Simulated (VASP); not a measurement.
# SnO (P4/nmm) in VASP: notebook

SnO is run at these levels: HSE06, PBE0; tasks: single point.

Everything below comes from runs of VASP 6.6.1. Logs are shortened: lines on timing, memory, paths and dates and some standing lists are left out, and cuts for length are marked.

## 1. The cell of the first run

It takes space group P4/nmm (No. 129, tetragonal). Conventional cell: a = 3.793 Å, b = 3.793 Å, c = 4.758 Å, α = 90.00°, β = 90.00°, γ = 90.00°. Sn (site symmetry 4mm) has 4 O at 2.22 Å within 2.9 Å. O (site symmetry -4m2) has 4 Sn at 2.22 Å and 4 O at 2.68 Å within 2.9 Å.

## 2. Single point, HSE06

POSCAR reads:

```
SnO
1.0
    3.7926486997      0.0000000000      0.0000000000
    0.0000000000      3.7926486997      0.0000000000
    0.0000000000      0.0000000000      4.7582138802
Sn O
2 2
Direct
    0.5000000000      0.0000000000      0.2410340763
    0.0000000000      0.5000000000      0.7589659237
    0.0000000000      0.0000000000      0.0000000000
    0.5000000000      0.5000000000      0.0000000000
```

INCAR.step1 reads:

```
SYSTEM = SnO
ALGO = Normal ; EDIFF = 1E-5
ENCUT = 520 ; GGA = PE
ISIF = 2 ; ISMEAR = -1
KPAR = 4 ; LASPH = .True.
LREAL = .False. ; LWAVE = .True.
NBANDS = 28 ; NELM = 80
PREC = Accurate ; SIGMA = 0.02
```

INCAR.step2 reads:

```
SYSTEM = SnO
ALGO = Normal ; EDIFF = 1E-6
ENCUT = 520 ; GGA = PE
HFSCREEN = 0.2079 ; ISIF = 2
ISMEAR = -1 ; ISTART = 1
KPAR = 4 ; LASPH = .True.
LCHARG = .True. ; LHFCALC = .True.
LREAL = .False. ; LVHAR = .True.
LWAVE = .False. ; NBANDS = 28
NELM = 80 ; PREC = Accurate
PRECFOCK = Normal ; SIGMA = 0.02
```

KPOINTS reads:

```
k-points
0
Gamma
  4 4 4
  0 0 0
```

Potentials or basis: VASP PAW PBE potentials, release 64 (Sn_d, O).

Run with:

```bash
$ cat potpaw_PBE.64/Sn_d/POTCAR potpaw_PBE.64/O/POTCAR > POTCAR
$ cp INCAR.step1 INCAR
$ mpirun -np 4 vasp_std > vasp.out
$ cp INCAR.step2 INCAR
$ mpirun -np 4 vasp_std > vasp.out
```

OUTCAR:

```text
SYSTEM = SnO
   EDIFF = 1E-6
   ENCUT = 520
   GGA = PE
   HFSCREEN = 0.2079
   ISIF = 2
   ISMEAR = -1
   ISTART = 1
   LASPH = .True.
   LHFCALC = .True.
   LREAL = .False.
   NELM = 80
   PREC = Accurate
   PRECFOCK = Normal

 ion  position               nearest neighbor table
   1  0.500  0.000  0.241-   3 2.22   4 2.22   4 2.22   3 2.22   2 3.53   2 3.53   2 3.53   2 3.53
                             2 3.64   2 3.64   2 3.64   2 3.64
   2  0.000  0.500  0.759-   3 2.22   4 2.22   3 2.22   4 2.22   1 3.53   1 3.53   1 3.53   1 3.53
                             1 3.64   1 3.64   1 3.64   1 3.64
   3  0.000  0.000  0.000-   1 2.22   2 2.22   2 2.22   1 2.22
   4  0.500  0.500  0.000-   1 2.22   2 2.22   1 2.22   2 2.22

  LATTYP: Found a simple tetragonal cell.
 ALAT       =     3.7926486997
 C/A-ratio  =     1.2545886152

  Lattice vectors:

 A1 = (   3.7926486997,   0.0000000000,   0.0000000000)
 A2 = (   0.0000000000,   3.7926486997,   0.0000000000)
 A3 = (   0.0000000000,   0.0000000000,   4.7582138802)

Analysis of symmetry for initial positions (statically):
=====================================================================
 Subroutine PRICEL returns:
 Original cell was already a primitive cell.

 Routine SETGRP: Setting up the symmetry group for a
 simple tetragonal supercell.

 Subroutine GETGRP returns: Found 16 space group operations
 (whereof  8 operations were pure point group operations)
 out of a pool of 16 trial point group operations.

The static configuration has the point symmetry D_2d.
 The point group associated with its full space group is D_4h.

Analysis of symmetry for dynamics (positions and initial velocities):
=====================================================================
 Subroutine PRICEL returns:
 Original cell was already a primitive cell.

 Routine SETGRP: Setting up the symmetry group for a
 simple tetragonal supercell.

 Subroutine GETGRP returns: Found 16 space group operations
 (whereof  8 operations were pure point group operations)
 out of a pool of 16 trial point group operations.

The dynamic configuration has the point symmetry D_2d.
 The point group associated with its full space group is D_4h.

 Subroutine INISYM returns: Found 16 space group operations
 (whereof  8 operations are pure point group operations),
 and found     1 'primitive' translations

----------------------------------------------------------------------------------------

                                     Primitive cell

  volume of cell :      68.4430

  direct lattice vectors                    reciprocal lattice vectors
     3.792648700  0.000000000  0.000000000     0.263667974  0.000000000  0.000000000
     0.000000000  3.792648700  0.000000000     0.000000000  0.263667974  0.000000000
     0.000000000  0.000000000  4.758213880     0.000000000  0.000000000  0.210162894

  length of vectors
     3.792648700  3.792648700  4.758213880     0.263667974  0.263667974  0.210162894

  position of ions in fractional coordinates (direct lattice)
     0.500000000  0.000000000  0.241034076
     0.000000000  0.500000000  0.758965924
     0.000000000  0.000000000  0.000000000
     0.500000000  0.500000000  0.000000000

  ion indices of the primitive-cell ions
   primitive index   ion index
                 1           1
                 2           2
                 3           3
                 4           4

----------------------------------------------------------------------------------------

 KPOINTS: k-points

Automatic generation of k-mesh.
 Grid dimensions read from file:
 generate k-points for:    4    4    4

 Generating k-lattice:

  Cartesian coordinates                     Fractional coordinates (reciprocal lattice)
     0.065916994  0.000000000  0.000000000     0.250000000  0.000000000  0.000000000
     0.000000000  0.065916994  0.000000000     0.000000000  0.250000000  0.000000000
     0.000000000  0.000000000  0.052540724     0.000000000  0.000000000  0.250000000

  Length of vectors
     0.065916994  0.065916994  0.052540724

  Shift w.r.t. Gamma in fractional coordinates (k-lattice)
     0.000000000  0.000000000  0.000000000

 Subroutine IBZKPT returns following result:
 ===========================================

 Found     18 irreducible k-points:

 Following reciprocal coordinates:
            Coordinates               Weight
  0.000000  0.000000  0.000000      1.000000
  0.250000  0.000000  0.000000      4.000000
  0.500000  0.000000  0.000000      2.000000
  0.250000  0.250000  0.000000      4.000000
  0.500000  0.250000  0.000000      4.000000
  0.500000  0.500000  0.000000      1.000000
[... 10 lines left out ...]
  0.500000  0.250000  0.500000      4.000000
  0.500000  0.500000  0.500000      1.000000
   k-points           NKPTS =     18   k-points in BZ     NKDIM =     64   number of bands    NBANDS=     28
   number of dos      NEDOS =    301   number of ions     NIONS =      4
   total plane-waves  NPLWV =  28224
   dimension x,y,z NGX =    28 NGY =   28 NGZ =   36
   dimension x,y,z NGXF=    56 NGYF=   56 NGZF=   72
   ions per type =               2   2
   NGX,Y,Z   is equivalent  to a cutoff of  12.27, 12.27, 12.58 a.u.
   NGXF,Y,Z  is equivalent  to a cutoff of  24.55, 24.55, 25.16 a.u.
 SYSTEM =  SnO
   PREC   = accura    normal or accurate (medium, high low for compatibility)
   ISTART =      1    job   : 0-new  1-cont  2-samecut
   ICHARG =      0    charge: 1-file 2-atom 10-const
   ISPIN  =      1    spin polarized calculation?
   LNONCOLLINEAR =      F non collinear calculations
   LSORBIT =      F    spin-orbit coupling
   LASPH  =      T    aspherical Exc in radial PAW
   ENCUT  =  520.0 eV  38.22 Ry    6.18 a.u.   7.05  7.05  8.85*2*pi/ulx,y,z
   NELM   =     80;   NELMIN=  2; NELMDL=  0     # of ELM steps
   EDIFF  = 0.1E-05   stopping-criterion for ELM
   LREAL  =      F    real-space projection
   EDIFFG = 0.1E-04   stopping-criterion for IOM
   NSW    =      0    number of steps for IOM
   IBRION =     -1    ionic relax: 0-MD 1-quasi-New 2-CG
   NFREE  =      0    steps in history (QN), initial steepest desc. (CG)
   ISIF   =      2    stress and relaxation
   ISYM   =      3    0-nonsym 1-usesym 2-fastsym
   POTIM  = 0.5000    time-step for ionic-motion
   TEBEG  =    0.0;   TEEND  =   0.0 temperature during run
   PSTRESS=    0.0 pullay stress
   NELECT =      40.0000    total number of electrons
   NUPDOWN=      -1.0000    fix difference up-down
   EMIN   =  10.00;   EMAX   =-10.00  energy-range for DOS
   EFERMI =   0.00;   METHOD = LEGACY
   ISMEAR =    -1;   SIGMA  =   0.02  broadening in eV -4-tet -1-fermi 0-gaus
   EFERMI_NEDOS =   21; number of points for ismear=-14 and -15
   IALGO  =     38    algorithm
   IMIX   =      1    mixing-type and parameters
     AMIX     =   0.40;   BMIX     =  1.00
     AMIX_MAG =   1.60;   BMIX_MAG =  1.00
  volume/ion in A,a.u.               =      17.11       115.47
  Fermi-wavevector in a.u.,A,eV,Ry     =   1.368732  2.586528 25.489527  1.873427
  Thomas-Fermi vector in A             =   2.494670
   LORBIT       =      0    0 simple, 1 ext, 2 COOP (PROOUT), +10 PAW based schemes
   GGA     = PE    functional components
   LHFCALC =     T    Hartree Fock is set to
   PRECFOCK=normal    Normal, Fast or Accurate (Low or Medium for compatibility)
   ENCUT4O =  -1.0   cutoff for four orbital integrals eV
   NKREDX  =     1    reduce k-point grid by
   NKREDY  =     1    reduce k-point grid by
   NKREDZ  =     1    reduce k-point grid by
   AEXX    =    0.2500 exact exchange contribution
   HFSCREEN=    0.2079 screening length (either q_TF or 0.3 A-1)
   HFSCREENC=   0.2079 screening length for correlation (either q_TF or 0.3 A-1)
   ENCUTFOCK=  -1.0 apply spherical cutoff to Coloumb kernel
   IVDW    =     0    specifies the selected vdW correction
   LEPSILON=     F    determine dielectric tensor
   LRPA    =     F    only Hartree local field effects (RPA)
 non-spin polarized calculation
  energy-cutoff  :      520.00
  volume of cell :       68.44
 maximum number of plane-waves:      1868
  NGX = 24; NGY = 24; NGZ = 28

 number of electron      39.9999998 magnetization

 Free energy of the ion-electron system (eV)
  ---------------------------------------------------
  ext. energy  EPLUGINS =         0.00000000
  ---------------------------------------------------
  free energy    TOTEN  =       -27.99058934 eV

  energy without entropy =      -27.99056620  energy(sigma->0) =      -27.99057777

 E-fermi :   7.4421     XC(G=0):  -8.5789

 val. band max:        7.3225286328   @ k =   0.0000   0.0000   0.0000
 cond. band min:       7.5755598444   @ k =   0.5000   0.5000   0.0000
 fundamental gap:      0.2530312116
 Fermi energy:         7.4421001380

 k-point     1 :       0.0000    0.0000    0.0000
  band No.  band energies     occupation
      1     -17.1673      2.00000
      2     -16.6243      2.00000
      3     -16.6140      2.00000
      4     -16.6140      2.00000
      5     -16.5559      2.00000
      6     -16.5433      2.00000
[... 20 lines left out ...]
     27      14.7133      0.00000
     28      15.0099      0.00000

 k-point     2 :       0.2500    0.0000    0.0000
  band No.  band energies     occupation
      1     -17.1320      2.00000
      2     -16.7731      2.00000
      3     -16.6028      2.00000
      4     -16.5969      2.00000
      5     -16.5883      2.00000
      6     -16.5603      2.00000
[... 20 lines left out ...]
     27      15.1894      0.00000
     28      18.5724      0.00000

 k-point     3 :       0.5000    0.0000    0.0000
  band No.  band energies     occupation
      1     -17.0205      2.00000
      2     -17.0205      2.00000
      3     -16.5789      2.00000
      4     -16.5789      2.00000
      5     -16.5687      2.00000
      6     -16.5687      2.00000
[... 430 lines left out ...]
      3     -16.5900      2.00000
      4     -16.5900      2.00000
      5     -16.5611      2.00000
      6     -16.5611      2.00000
[... 20 lines left out ...]
     27      18.5405      0.00000
     28      18.5405      0.00000

 k-point    18 :       0.5000    0.5000    0.5000
  band No.  band energies     occupation
      1     -17.0708      2.00000
      2     -17.0708      2.00000
      3     -16.5659      2.00000
      4     -16.5659      2.00000
      5     -16.5566      2.00000
      6     -16.5566      2.00000
[... 20 lines left out ...]
     27      18.6110      0.00000
     28      18.6110      0.00000

------------------------ aborting loop because EDIFF is reached ----------------------------------------

  FORCE on cell =-STRESS in cart. coord.  units (eV):
  Direction    XX          YY          ZZ          XY          YZ          ZX
  --------------------------------------------------------------------------------------
  -------------------------------------------------------------------------------------
  Total        0.4485705      0.4485705      0.5953238      0.0000000      0.0000000      0.0000000
  in kB       10.5005503     10.5005503     13.9358878      0.0000000      0.0000000      0.0000000
  external PRESSURE =      11.6456628 kB  Pullay stress =       0.0000000 kB

 VOLUME and BASIS-vectors are now :
 -----------------------------------------------------------------------------
  energy-cutoff  :      520.00
  volume of cell :       68.44
      direct lattice vectors                 reciprocal lattice vectors
     3.792648700  0.000000000  0.000000000     0.263667974  0.000000000  0.000000000
     0.000000000  3.792648700  0.000000000     0.000000000  0.263667974  0.000000000
     0.000000000  0.000000000  4.758213880     0.000000000  0.000000000  0.210162894

 POSITION                                       TOTAL-FORCE (eV/Angst)
 -----------------------------------------------------------------------------------
      1.89632      0.00000      1.14689        -0.000000      0.000000     -0.054710
      0.00000      1.89632      3.61132         0.000000      0.000000      0.054710
      0.00000      0.00000      0.00000        -0.000000      0.000000      0.000000
      1.89632      1.89632      0.00000        -0.000000      0.000000      0.000000
 -----------------------------------------------------------------------------------
    total drift:                               -0.000000      0.000002     -0.000004

  FREE ENERGIE OF THE ION-ELECTRON SYSTEM (eV)
  ---------------------------------------------------
  free  energy   TOTEN  =       -27.9905893394 eV

  energy  without entropy=      -27.9905662049  energy(sigma->0) =      -27.99057777
```

Run time: 26 min. Hardware: 4 MPI ranks of AMD EPYC 7R43 (Zen 3), shared host; peak memory 0.26 GiB.

What came out:

* Free energy: -27.9906 eV
* Pressure: 1.2 GPa
* Largest force: 0.055 eV/Å
* Band gap on the k mesh: 0.25 eV (least direct gap 2.55 eV)

Forces on the atoms (eV/Å):
```
Sn   0.000  0.000 -0.055
Sn   0.000  0.000  0.055
O    0.000  0.000  0.000
O    0.000  0.000  0.000
```

Stress tensor (GPa, compression positive):
```
1.05 0.00 0.00
0.00 1.05 0.00
0.00 0.00 1.39
```

Levels at points of the mesh, in eV from the valence-band top:
```
           k point  band 16  band 17  band 18  band 19  band 20  band 21  band 22  band 23  band 24  band 25
(0.00, 0.00, 0.00)    -7.60    -4.56    -4.23    -4.23     0.00     2.80     5.16     5.24     5.24     6.66
(0.50, 0.00, 0.00)    -6.17    -6.06    -6.06    -3.38    -3.38     3.92     3.92     6.72     6.72     7.01
(0.50, 0.50, 0.00)    -6.32    -3.51    -3.51    -2.30    -2.30     0.25     0.25     5.06     5.06     8.48
(0.00, 0.00, 0.50)    -4.64    -4.25    -4.25    -3.10    -2.95     2.28     3.37     3.37     4.11     8.80
(0.50, 0.00, 0.50)    -6.66    -6.02    -6.02    -2.30    -2.30     3.22     3.22     6.10     6.10     7.71
(0.50, 0.50, 0.50)    -6.80    -3.51    -3.51    -3.23    -3.23     2.69     2.69     4.92     4.92     6.52
```

Caveat: the PAW data sets were made with another functional, which shifts forces and pressure a little; spin-orbit coupling is left out, which moves the levels of the heavy elements. A k mesh can miss the band edges.

(Part 1 of 2 ends here.)
